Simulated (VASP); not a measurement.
Input of a VASP 6.6.1 run:

File POSCAR:

```
BeSe
1.0
   -0.0187454995      2.5712853121      2.5900308117
    2.5712853121     -0.0187454995      2.5900308117
    2.5525398126      2.5525398126      0.0000000000
Be Se
1 1
Direct
   -0.0008068191     -0.0008068191      0.0008068191
    0.2508068191      0.2508068191      0.2491931809
```

The input INCAR.step1:

```
SYSTEM = BeSe
PREC = Accurate ; ENCUT = 500
EDIFF = 1E-8 ; ISMEAR = 0
SIGMA = 0.01 ; LREAL = .False.
LASPH = .True. ; NELM = 60
ALGO = Normal ; LWAVE = .True.
LCHARG = .False. ; GGA = PS
```

INCAR.step2

```
SYSTEM = BeSe
PREC = Accurate ; ENCUT = 500
EDIFF = 1E-8 ; ISMEAR = 0
SIGMA = 0.01 ; LREAL = .False.
LASPH = .True. ; NELM = 1
ALGO = Exact ; LWAVE = .True.
LCHARG = .False. ; GGA = PS
NBANDS = 81 ; LOPTICS = .True.
ISTART = 1
```

File INCAR.step3:

```
SYSTEM = BeSe
PREC = Accurate ; ENCUT = 500
EDIFF = 1E-8 ; ISMEAR = 0
SIGMA = 0.01 ; LREAL = .False.
LASPH = .True. ; ALGO = EVGW0
LWAVE = .False. ; LCHARG = .False.
GGA = PS ; NELMGW = 1
NBANDS = 81 ; ENCUTGW = 100.0
NOMEGA = 48 ; PRECFOCK = Fast
ISTART = 1 ; NBANDSGW = 12
```

The input KPOINTS:

```
regular mesh
0
Gamma
  4 4 4
  0 0 0
```

Potentials or basis: VASP PAW PBE potentials, release 64 (Be_GW, Se_GW).

Command:

```sh
$ cat potpaw_PBE.64/Be_GW/POTCAR potpaw_PBE.64/Se_GW/POTCAR > POTCAR
$ cp INCAR.step1 INCAR
$ mpirun -np 1 vasp_std > vasp.out
$ cp INCAR.step2 INCAR
$ mpirun -np 1 vasp_std > vasp.out
$ cp INCAR.step3 INCAR
$ mpirun -np 1 vasp_std > vasp.out
```

Question: What does it give for the quasiparticle gap?

Answer: 3.45 eV.

Question: Predict the least direct quasiparticle gap.

Answer: 5.46 eV.

Question: Estimate the band gap on the k mesh, mean-field level.

Answer: 2.38 eV, indirect (least direct gap 4.06 eV).

Caveat: the k points lie up to 0.53 Å⁻¹ apart; bands, screening cutoff and mesh are small and nothing is extrapolated, so the quasiparticle values aren't converged. A k mesh can miss the band edges.

Cost: the VASP run behind this (2 atoms in its input) took 1.7 min (wall time) on one MPI rank of Intel Xeon Platinum 8559C (Emerald Rapids). The host was shared with other jobs, which can slow a run.
